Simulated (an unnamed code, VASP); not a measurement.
## Si in VASP and in the unnamed code

```
Si
1.0
     0.00000    2.72212    2.72212
     2.72212    0.00000    2.72212
     2.72212    2.72212    0.00000
Si
2
Direct
  0.00000 0.00000 0.00000
  0.25000 0.25000 0.25000
```

Alike in both runs: task single point; functional r2SCAN; k mesh 8 × 8 × 8; occupations gaussian, width 0.02 eV; no spin polarisation.

|  | VASP | unnamed code |
| --- | --- | --- |
| version | VASP 6.6.1 | unnamed code |
| potentials or method | VASP PAW PBE potentials, release 64 (Si), cutoff 550 eV | scalar-relativistic, plane waves, PAW |
| valence electrons in the cell | 8 | 8 |

```tsv
	VASP	unnamed code	unnamed code less VASP
gap on the k mesh at the Fermi level (eV)	0.83	0.81	-0.015
least direct gap on the mesh (eV)	2.75	2.74	-0.016
pressure (GPa)	-0.2	0.0	+0.24
```

VASP's potentials were made for PBE, not for r2SCAN. The functional is the same, so the differences come from potentials, cutoffs and numerics.

Run times:

|  | VASP | unnamed code |
| --- | --- | --- |
| wall time | not given | 3.4 s |
| run on | 1 core | 2 threads |
| processor | Intel Xeon 8259CL | Intel Xeon Platinum 8259CL (Skylake/Cascade Lake) |
| launch command | `mpirun -np 1 vasp_std > vasp.out` | `dft run input.yaml --threads 2 --pin off --max-ram 5120MiB --backend cpu --events-out ev --progress --plain --runs-dir out` |

Each run was timed once on a host shared with other jobs, which can slow it. A time includes anything else that the run computed. The unnamed code was a development build. These times show the scale of the cost.
